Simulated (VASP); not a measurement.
Write the native input for VASP 6.6.1 that does the following.

```yaml
Task: single point
Functional: revPBE
Potentials_or_basis: VASP PAW PBE potentials, release 64 (Fe)
Cutoff: 520 eV
k_mesh: 8 × 8 × 8
Occupations: fermi-dirac, width 0.1 eV
Spin: no spin polarisation
Dipole_correction: no
Further_INCAR_settings: ALGO = Normal; EDIFF = 1e-06; NBANDS = 42
```

The structure of Fe lies in POSCAR:

```
Fe
1.0
    4.4016007771      0.0000000000      0.0000000000
    0.0000000000      4.4016007771      0.0000000000
    0.0000000000      0.0000000000      4.4016007771
Fe
8
Direct
    0.0000000000      1.0000000000      0.0000000000
    0.5000000000      0.5000000000      0.5000000000
    0.2500000000      0.0000000000      0.5000000000
    0.7500000000      0.0000000000      0.5000000000
    0.5000000000      0.2500000000      0.0000000000
    0.5000000000      0.7500000000      0.0000000000
    1.0000000000      0.5000000000      0.2500000000
    1.0000000000      0.5000000000      0.7500000000
```

The input as run:

INCAR

```
SYSTEM = Fe
  PREC = Accurate
  ENCUT = 520
  EDIFF = 1E-6
  ISMEAR = -1
  SIGMA = 0.1
  LREAL = .FALSE.
  LASPH = .TRUE.
  NELM = 60
  ALGO = Normal
  ISIF = 2
  LWAVE = .FALSE.
  LCHARG = .FALSE.
  GGA = RE
  NBANDS = 42
```

KPOINTS

```
regular mesh
0
G
  8 8 8
  0 0 0
```

Potentials or basis: VASP PAW PBE potentials, release 64 (Fe).

The run is started by

```bash
$ cat potpaw_PBE.64/Fe/POTCAR > POTCAR
$ mpirun -np 1 vasp_std > vasp.out
```

Results of the run:

```yaml
Pressure: -0.6 GPa
Band_gap_on_the_k_mesh: zero (bands 32 and 33 overlap by 0.54 eV)
```

Caveat: the PAW data sets were made with another functional, which shifts forces and pressure a little; the run has no spin polarisation.

It took 4.2 min on 1 thread of AMD EPYC 7R43 64-Core Processor (Zen 3), with other jobs on the host, peak memory 0.2 GiB.
